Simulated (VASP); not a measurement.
A run of VASP 6.6.1:

File INCAR:

```
ALGO     = Normal         # electronic algorithm
EDIFF    = 1E-6           # SCF threshold, eV
ENCUT    = 500            # plane-wave cutoff, eV
GGA      = PS             # functional
GGA_COMPAT= False        
ISIF     = 2              # what is computed and relaxed
ISMEAR   = 0              # smearing method
IVDW     = 12             # dispersion correction
LASPH    = True           # aspherical terms in the spheres
LCHARG   = False          # write CHGCAR
LREAL    = False          # projectors in reciprocal space
LWAVE    = False          # write WAVECAR
NBANDS   = 30             # bands
NELM     = 120            # most SCF steps
PREC     = Accurate       # precision mode
SIGMA    = 0.15           # smearing width, eV
```

Contents of KPOINTS:

```
k-points
0
Gamma
  10 10 10
```

The input POSCAR:

```
In3Se
1.0
    4.5878535042      0.0000000000      0.0000000000
    0.0000000000      4.5878535042      0.0000000000
    0.0000000000      0.0000000000      4.5878535042
In Se
3 1
Direct
    0.0000000000      0.5000000000      0.5000000000
    0.5000000000      0.0000000000      0.5000000000
    0.5000000000      0.5000000000      0.0000000000
   -0.0770629207      0.0770629207      0.0000000000
```

Potentials or basis: VASP PAW PBE potentials, release 64 (In_d, Se).

Run with:

```bash
$ cat potpaw_PBE.64/In_d/POTCAR potpaw_PBE.64/Se/POTCAR > POTCAR
$ mpirun -np 1 vasp_std > vasp.out
```

Hardware: 1 thread of Oxide Virtual Turin-like Processor (shared host).

Question: How long does it take, and how much memory?

Answer: It took 9.5 min on 1 thread of Oxide Virtual Turin-like Processor, with other jobs on the host, peak memory 0.49 GiB. Counts: scf iterations 13, k points 186.
